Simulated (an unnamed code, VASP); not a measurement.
Sc2Al: VASP beside the unnamed code

Contents of POSCAR:

```
Sc2Al
1.0
    4.8975982271     -0.0366055545     -0.0507007564
   -2.4805004536      4.2613745402      0.0154381728
   -0.0638490692     -0.0144138432      6.1747536439
Sc Al
4 2
Direct
    0.0011442837     -0.0220988435     -0.0005929822
    0.0200119774      0.0055233594      0.4920684052
    0.3284685611      0.6788900254      0.7567703594
    0.6601932642      0.3298386481      0.2615353841
    0.3262094397      0.6574383080      0.2443870971
    0.6627271114      0.3065041705      0.7347099420
```

Contents of INCAR.step1:

```
SYSTEM = Sc2Al
  PREC = Accurate
  ENCUT = 550
  ISMEAR = 0
  SIGMA = 0.1
  LREAL = .False.
  LASPH = .True.
  NELM = 120
  NBANDS = 34
  GGA = PE
  ALGO = Normal
  EDIFF = 1E-5
  LWAVE = .True.
  LCHARG = .False.
  GGA_COMPAT = .False.
```

The input INCAR.step2:

```
SYSTEM = Sc2Al
  PREC = Accurate
  ENCUT = 550
  EDIFF = 1E-6
  ISMEAR = 0
  SIGMA = 0.1
  LREAL = .False.
  LASPH = .True.
  NELM = 120
  ALGO = Normal
  ISIF = 2
  LWAVE = .False.
  LCHARG = .False.
  METAGGA = R2SCAN
  LMIXTAU = .True.
  NBANDS = 34
  ISTART = 1
  GGA_COMPAT = .False.
```

The input KPOINTS:

```
Automatic mesh
0
Gamma
  2 2 1
  0 0 0
```

Input for the unnamed code:

```yaml
crystal:
  lattice:
    - [4.8975982271, -0.0366055545, -0.0507007564]
    - [-2.4805004536, 4.2613745402, 0.0154381728]
    - [-0.0638490692, -0.0144138432, 6.1747536439]
  atoms:
    - { symbol: Sc, position: [0.0011442837, -0.0220988435, -0.0005929822] }
    - { symbol: Sc, position: [0.0200119774, 0.0055233594, 0.4920684052] }
    - { symbol: Sc, position: [0.3284685611, 0.6788900254, 0.7567703594] }
    - { symbol: Sc, position: [0.6601932642, 0.3298386481, 0.2615353841] }
    - { symbol: Al, position: [0.3262094397, 0.657438308, 0.2443870971] }
    - { symbol: Al, position: [0.6627271114, 0.3065041705, 0.734709942] }
basis:
  ecutwfc: 500
kpoints:
  mp_grid: { grid: [2, 2, 1] }
hamiltonian:
  xc: r2scan
scf:
  occupations: { method: gaussian, width: 0.1 }
output:
  forces: true
  stress: true
  eigenvalues: true
```

Change from the starting cell: kmesh displaced: [2, 2, 1] Gamma-centred.

Alike in both runs: task single point; functional r2SCAN; k mesh 2 × 2 × 1; occupations gaussian, width 0.1 eV; no spin polarisation.

```csv
,VASP,unnamed code
version,VASP 6.6.1,unnamed code
potentials or method,"VASP PAW PBE potentials, release 64 (Sc_sv, Al), cutoff 550 eV","scalar-relativistic, plane waves, PAW"
valence electrons in the cell,50,50
```

The unnamed code gave:

| Item | Value |
| --- | --- |
| gap on the k mesh at the Fermi level (eV) | 0.09 |
| least direct gap on the mesh (eV) | 0.09 |
| pressure (GPa) | 1.5 |
| traceless stress, the component that is largest in VASP (GPa) | 2.25 |
| rms of the force components (eV/Å) | 0.445 |

Question: Which values does VASP return?

Answer: gap on the k mesh at the Fermi level (eV): 0.09; least direct gap on the mesh (eV): 0.09; pressure (GPa): 1.7; traceless stress, the component that is largest in VASP (GPa): 2.22; rms of the force components (eV/Å): 0.448.

VASP's potentials were made for PBE, not for r2SCAN. Atom by atom the forces differ by 0.003 eV/Å (rms over components). With one functional, cell and mesh, what is left measures potentials, basis and numerics.

The k mesh is coarse, so the values compare programs but aren't converged.

Run times:

|  | VASP | unnamed code |
| --- | --- | --- |
| wall time | not given | 19 s |
| run on | 1 core | 1 thread |
| processor | Intel Xeon 6975P-C (Granite Rapids) | Intel Xeon at 2.5 GHz (Skylake/Cascade Lake) |
| launch command | `mpirun -np 1 vasp_std > vasp.out` | `dft run input.yaml --threads 1 --pin off --max-ram 2560MiB --backend cpu --events-out ev --progress --plain --runs-dir out` |

Each time is that of a single run on a shared host, so it is rough. A run may also have computed things that aren't shown. The unnamed code was a development build. These times show the scale of the cost.
